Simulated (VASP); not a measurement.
# K (Cmcm) in VASP: single point with PBEsol

Aim: the single point of K with PBEsol.

Everything below comes from runs of VASP 6.6.1. Logs are shortened: lines on timing, memory, paths and dates and some standing lists are left out, and cuts for length are marked.

## (1) The cell of the first run

It takes space group Cmcm (No. 63, orthorhombic). Conventional cell: a = 4.788 Å, b = 7.910 Å, c = 7.574 Å, α = 90.00°, β = 90.00°, γ = 90.00°.

## (2) Single point, PBEsol

File INCAR:

```
SYSTEM = K
PREC = Accurate
ENCUT = 500
EDIFF = 1E-6
ISMEAR = -1
SIGMA = 0.1
LREAL = .False.
LASPH = .True.
NELM = 120
ALGO = Normal
ISIF = 2
LWAVE = .False.
LCHARG = .False.
GGA = PS
NBANDS = 16
GGA_COMPAT = .False.
```

File KPOINTS:

```
Automatic mesh
0
Gamma
  6 6 3
  0 0 0
```

File POSCAR:

```
K
1.0
    4.6232475261      0.0101900021      0.0000000000
   -2.1527139496      4.0914965691      0.0000000000
    0.0000000000      0.0000000000      7.5740845540
K
2
Direct
    0.8209905321      0.1790094679      0.2500000000
    0.1790094679      0.8209905321      0.7500000000
```

Potentials or basis: VASP PAW PBE potentials, release 64 (K_sv).

The run is started by

```console
cat potpaw_PBE.64/K_sv/POTCAR > POTCAR
mpirun -np 1 vasp_std > vasp.out
```

OUTCAR:

```text
SYSTEM = K
   PREC = Accurate
   ENCUT = 500
   EDIFF = 1E-6
   ISMEAR = -1
   LREAL = .False.
   LASPH = .True.
   NELM = 120
   ISIF = 2
   GGA = PS

 ion  position               nearest neighbor table
   1  0.821  0.179  0.250-
   2  0.179  0.821  0.750-

  LATTYP: Found a base centered orthorhombic cell.
 ALAT       =     4.7882532181
 B/A-ratio  =     1.6519939684
 C/A-ratio  =     1.5818053492

  Lattice vectors:

 A1 = (   4.6232475261,   0.0101900021,   0.0000000000)
 A2 = (  -2.1527139496,   4.0914965691,   0.0000000000)
 A3 = (   0.0000000000,   0.0000000000,   7.5740845540)

Analysis of symmetry for initial positions (statically):
=====================================================================
 Subroutine PRICEL returns:
 Original cell was already a primitive cell.

 Routine SETGRP: Setting up the symmetry group for a
 base centered orthorhombic supercell.

 Subroutine GETGRP returns: Found  8 space group operations
 (whereof  4 operations were pure point group operations)
 out of a pool of  8 trial point group operations.

The static configuration has the point symmetry C_2h.
 The point group associated with its full space group is D_2h.

Analysis of symmetry for dynamics (positions and initial velocities):
=====================================================================
 Subroutine PRICEL returns:
 Original cell was already a primitive cell.

 Routine SETGRP: Setting up the symmetry group for a
 base centered orthorhombic supercell.

 Subroutine GETGRP returns: Found  8 space group operations
 (whereof  4 operations were pure point group operations)
 out of a pool of  8 trial point group operations.

The dynamic configuration has the point symmetry C_2h.
 The point group associated with its full space group is D_2h.

 Subroutine INISYM returns: Found  8 space group operations
 (whereof  4 operations are pure point group operations),
 and found     1 'primitive' translations

----------------------------------------------------------------------------------------

                                     Primitive cell

  volume of cell :     143.4375

  direct lattice vectors                    reciprocal lattice vectors
     4.623247526  0.010190002  0.000000000     0.216047632  0.113672038  0.000000000
    -2.152713950  4.091496569  0.000000000    -0.000538073  0.244126242  0.000000000
     0.000000000  0.000000000  7.574084554     0.000000000  0.000000000  0.132029157

  length of vectors
     4.623258756  4.623258756  7.574084554     0.244126835  0.244126835  0.132029157

  position of ions in fractional coordinates (direct lattice)
     0.820990532  0.179009468  0.250000000
     0.179009468  0.820990532  0.750000000

  ion indices of the primitive-cell ions
   primitive index   ion index
                 1           1
                 2           2

----------------------------------------------------------------------------------------

 KPOINTS: Automatic mesh

Automatic generation of k-mesh.
 Grid dimensions read from file:
 generate k-points for:    6    6    3

 Generating k-lattice:

  Cartesian coordinates                     Fractional coordinates (reciprocal lattice)
     0.036007939  0.018945340  0.000000000     0.166666667  0.000000000  0.000000000
    -0.000089679  0.040687707  0.000000000     0.000000000  0.166666667  0.000000000
     0.000000000  0.000000000  0.044009719     0.000000000  0.000000000  0.333333333

  Length of vectors
     0.040687806  0.040687806  0.044009719

  Shift w.r.t. Gamma in fractional coordinates (k-lattice)
     0.000000000  0.000000000  0.000000000

 Subroutine IBZKPT returns following result:
 ===========================================

 Found     26 irreducible k-points:

 Following reciprocal coordinates:
            Coordinates               Weight
  0.000000  0.000000  0.000000      1.000000
  0.166667  0.000000  0.000000      4.000000
  0.333333  0.000000  0.000000      4.000000
  0.500000  0.000000  0.000000      2.000000
  0.166667  0.166667  0.000000      2.000000
  0.333333  0.166667  0.000000      4.000000
[... 16 lines left out ...]
  0.333333  0.333333  0.333333      4.000000
  0.500000  0.333333  0.333333      8.000000
 [... further k-points ...]
   k-points           NKPTS =     26   k-points in BZ     NKDIM =     26   number of bands    NBANDS=     16
   number of dos      NEDOS =    301   number of ions     NIONS =      2
   total plane-waves  NPLWV =  72576
   dimension x,y,z NGX =    36 NGY =   36 NGZ =   56
   dimension x,y,z NGXF=    72 NGYF=   72 NGZF=  112
   ions per type =               2
   NGX,Y,Z   is equivalent  to a cutoff of  12.95, 12.95, 12.29 a.u.
   NGXF,Y,Z  is equivalent  to a cutoff of  25.89, 25.89, 24.58 a.u.
 SYSTEM =  K
   PREC   = accura    normal or accurate (medium, high low for compatibility)
   ISTART =      0    job   : 0-new  1-cont  2-samecut
   ICHARG =      2    charge: 1-file 2-atom 10-const
   ISPIN  =      1    spin polarized calculation?
   LNONCOLLINEAR =      F non collinear calculations
   LSORBIT =      F    spin-orbit coupling
   LASPH  =      T    aspherical Exc in radial PAW
   ENCUT  =  500.0 eV  36.75 Ry    6.06 a.u.   8.43  8.43 13.81*2*pi/ulx,y,z
   NELM   =    120;   NELMIN=  2; NELMDL= -5     # of ELM steps
   EDIFF  = 0.1E-05   stopping-criterion for ELM
   LREAL  =      F    real-space projection
   EDIFFG = 0.1E-04   stopping-criterion for IOM
   NSW    =      0    number of steps for IOM
   IBRION =     -1    ionic relax: 0-MD 1-quasi-New 2-CG
   NFREE  =      0    steps in history (QN), initial steepest desc. (CG)
   ISIF   =      2    stress and relaxation
   ISYM   =      2    0-nonsym 1-usesym 2-fastsym
   POTIM  = 0.5000    time-step for ionic-motion
   TEBEG  =    0.0;   TEEND  =   0.0 temperature during run
   PSTRESS=    0.0 pullay stress
   NELECT =      18.0000    total number of electrons
   NUPDOWN=      -1.0000    fix difference up-down
   EMIN   =  10.00;   EMAX   =-10.00  energy-range for DOS
   EFERMI =   0.00;   METHOD = LEGACY
   ISMEAR =    -1;   SIGMA  =   0.10  broadening in eV -4-tet -1-fermi 0-gaus
   EFERMI_NEDOS =   21; number of points for ismear=-14 and -15
   IALGO  =     38    algorithm
   IMIX   =      4    mixing-type and parameters
     AMIX     =   0.40;   BMIX     =  1.00
     AMIX_MAG =   1.60;   BMIX_MAG =  1.00
  volume/ion in A,a.u.               =      71.72       483.98
  Fermi-wavevector in a.u.,A,eV,Ry     =   0.819618  1.548853  9.140031  0.671773
  Thomas-Fermi vector in A             =   1.930455
   LORBIT       =      0    0 simple, 1 ext, 2 COOP (PROOUT), +10 PAW based schemes
   GGA     = PS    functional components
   LHFCALC =     F    Hartree Fock is set to
   AEXX    =    0.0000 exact exchange contribution
   IVDW    =     0    specifies the selected vdW correction
   LEPSILON=     F    determine dielectric tensor
   LRPA    =     F    only Hartree local field effects (RPA)
 non-spin polarized calculation
  energy-cutoff  :      500.00
  volume of cell :      143.44
 maximum number of plane-waves:      3662
 NGX is ok and might be reduce to    36

 number of electron      18.0000003 magnetization

 Free energy of the ion-electron system (eV)
  ---------------------------------------------------
  ext. energy  EPLUGINS =         0.00000000
  ---------------------------------------------------
  free energy    TOTEN  =        -2.28179968 eV

  energy without entropy =       -2.21609342  energy(sigma->0) =       -2.24894655

 E-fermi :  -0.1362     XC(G=0):  -5.7588

 val. band max:       -0.2101705758   @ k =   0.3333   0.1667   0.3333
 cond. band min:      -0.1242889932   @ k =   0.5000   0.1667   0.3333
 fundamental gap:      0.0858815825
 Fermi energy:        -0.1362380242

 k-point     1 :       0.0000    0.0000    0.0000
  band No.  band energies     occupation
      1     -32.0842      2.00000
      2     -32.0798      2.00000
      3     -15.6680      2.00000
      4     -15.6071      2.00000
      5     -15.6009      2.00000
      6     -15.5935      2.00000
[... 8 lines left out ...]
     15       4.3092      0.00000
     16       4.5167      0.00000

 k-point     2 :       0.1667    0.0000    0.0000
  band No.  band energies     occupation
      1     -32.0833      2.00000
      2     -32.0794      2.00000
      3     -15.6615      2.00000
      4     -15.6186      2.00000
      5     -15.6073      2.00000
      6     -15.6064      2.00000
[... 8 lines left out ...]
     15       4.2191      0.00000
     16       4.5231      0.00000

 k-point     3 :       0.3333    0.0000    0.0000
  band No.  band energies     occupation
      1     -32.0813      2.00000
      2     -32.0788      2.00000
      3     -15.6456      2.00000
      4     -15.6447      2.00000
      5     -15.6345      2.00000
      6     -15.6138      2.00000
[... 8 lines left out ...]
     15       4.1666      0.00000
     16       4.6294      0.00000

 k-point     4 :       0.5000    0.0000    0.0000
  band No.  band energies     occupation
      1     -32.0800      2.00000
      2     -32.0788      2.00000
      3     -15.6581      2.00000
      4     -15.6476      2.00000
      5     -15.6331      2.00000
      6     -15.6172      2.00000
[... 8 lines left out ...]
     15       4.0086      0.00000
     16       4.9156      0.00000

 k-point     5 :       0.1667    0.1667    0.0000
  band No.  band energies     occupation
      1     -32.0818      2.00000
      2     -32.0790      2.00000
      3     -15.6499      2.00000
      4     -15.6301      2.00000
      5     -15.6265      2.00000
      6     -15.6124      2.00000
[... 8 lines left out ...]
     15       3.7403      0.00000
     16       4.4759      0.00000

 k-point     6 :       0.3333    0.1667    0.0000
  band No.  band energies     occupation
      1     -32.0800      2.00000
      2     -32.0788      2.00000
      3     -15.6491      2.00000
      4     -15.6390      2.00000
      5     -15.6334      2.00000
      6     -15.6253      2.00000
[... 8 lines left out ...]
     15       3.4230      0.00000
     16       3.9803      0.00000

 k-point     7 :       0.5000    0.1667    0.0000
  band No.  band energies     occupation
      1     -32.0800      2.00000
      2     -32.0785      2.00000
      3     -15.6527      2.00000
      4     -15.6448      2.00000
      5     -15.6350      2.00000
      6     -15.6226      2.00000
[... 8 lines left out ...]
     15       3.4956      0.00000
     16       4.1624      0.00000

 k-point     8 :      -0.3333    0.1667    0.0000
  band No.  band energies     occupation
      1     -32.0817      2.00000
      2     -32.0786      2.00000
      3     -15.6510      2.00000
      4     -15.6347      2.00000
      5     -15.6334      2.00000
      6     -15.6136      2.00000
[... 8 lines left out ...]
     15       3.8690      0.00000
     16       4.4674      0.00000

 k-point     9 :      -0.1667    0.1667    0.0000
  band No.  band energies     occupation
      1     -32.0832      2.00000
      2     -32.0792      2.00000
      3     -15.6618      2.00000
      4     -15.6163      2.00000
      5     -15.6121      2.00000
      6     -15.6079      2.00000
[... 8 lines left out ...]
     15       4.3412      0.00000
     16       4.3509      0.00000
[... 172 lines left out ...]
 k-point    19 :       0.3333    0.1667    0.3333
  band No.  band energies     occupation
      1     -32.0797      2.00000
      2     -32.0791      2.00000
      3     -15.6567      2.00000
      4     -15.6514      2.00000
      5     -15.6268      2.00000
      6     -15.6179      2.00000
[... 8 lines left out ...]
     15       3.6361      0.00000
     16       4.4667      0.00000

 k-point    20 :       0.5000    0.1667    0.3333
  band No.  band energies     occupation
      1     -32.0796      2.00000
      2     -32.0789      2.00000
      3     -15.6589      2.00000
      4     -15.6542      2.00000
      5     -15.6255      2.00000
      6     -15.6216      2.00000
[... 8 lines left out ...]
     15       3.5528      0.00000
     16       4.4999      0.00000

 k-point    21 :      -0.3333    0.1667    0.3333
  band No.  band energies     occupation
      1     -32.0809      2.00000
      2     -32.0794      2.00000
      3     -15.6495      2.00000
      4     -15.6387      2.00000
      5     -15.6226      2.00000
      6     -15.6155      2.00000
[... 8 lines left out ...]
     15       3.6793      0.00000
     16       4.3627      0.00000

 k-point    22 :      -0.1667    0.1667    0.3333
  band No.  band energies     occupation
      1     -32.0822      2.00000
      2     -32.0802      2.00000
      3     -15.6472      2.00000
      4     -15.6193      2.00000
      5     -15.6119      2.00000
      6     -15.6083      2.00000
[... 8 lines left out ...]
     15       3.9079      0.00000
     16       4.1146      0.00000

 k-point    23 :       0.3333    0.3333    0.3333
  band No.  band energies     occupation
      1     -32.0789      2.00000
      2     -32.0787      2.00000
      3     -15.6506      2.00000
      4     -15.6490      2.00000
      5     -15.6429      2.00000
      6     -15.6319      2.00000
[... 8 lines left out ...]
     15       3.7786      0.00000
     16       4.8521      0.00000

 k-point    24 :       0.5000    0.3333    0.3333
  band No.  band energies     occupation
      1     -32.0794      2.00000
      2     -32.0784      2.00000
      3     -15.6593      2.00000
      4     -15.6531      2.00000
      5     -15.6310      2.00000
      6     -15.6218      2.00000
[... 8 lines left out ...]
     15       3.5397      0.00000
     16       4.3857      0.00000

 [... further k-points ...]

------------------------ aborting loop because EDIFF is reached ----------------------------------------

  FORCE on cell =-STRESS in cart. coord.  units (eV):
  Direction    XX          YY          ZZ          XY          YZ          ZX
  --------------------------------------------------------------------------------------
  -------------------------------------------------------------------------------------
  Total       -0.0174732     -0.0112892     -0.0201249      0.0058454      0.0000000      0.0000000
  in kB       -0.1951731     -0.1260991     -0.2247918      0.0652922      0.0000000      0.0000000
  external PRESSURE =      -0.1820213 kB  Pullay stress =       0.0000000 kB

 VOLUME and BASIS-vectors are now :
 -----------------------------------------------------------------------------
  energy-cutoff  :      500.00
  volume of cell :      143.44
      direct lattice vectors                 reciprocal lattice vectors
     4.623247526  0.010190002  0.000000000     0.216047632  0.113672038  0.000000000
    -2.152713950  4.091496569  0.000000000    -0.000538073  0.244126242  0.000000000
     0.000000000  0.000000000  7.574084554     0.000000000  0.000000000  0.132029157

 POSITION                                       TOTAL-FORCE (eV/Angst)
 -----------------------------------------------------------------------------------
      3.41029      0.74078      1.89352         0.000173     -0.000104     -0.000000
     -0.93975      3.36090      5.68056        -0.000173      0.000104      0.000000
 -----------------------------------------------------------------------------------
    total drift:                                0.000000     -0.000000      0.000000

  FREE ENERGIE OF THE ION-ELECTRON SYSTEM (eV)
  ---------------------------------------------------
  free  energy   TOTEN  =        -2.2817996842 eV

  energy  without entropy=       -2.2160934174  energy(sigma->0) =       -2.24894655
```

Run time: 74 s. Hardware: 1 thread of Intel Xeon 8481C, shared host; peak memory 0.25 GiB.

Results:

```
Free energy            : -2.2818 eV
Pressure               : 0.0 GPa
Band gap on the k mesh : zero (bands 9 and 10 overlap by 1.85 eV)
```

Caveat: the PAW data sets were made with another functional, which shifts forces and pressure a little.

The gap in the log of VASP goes by the Fermi energy; the results here count the filled bands.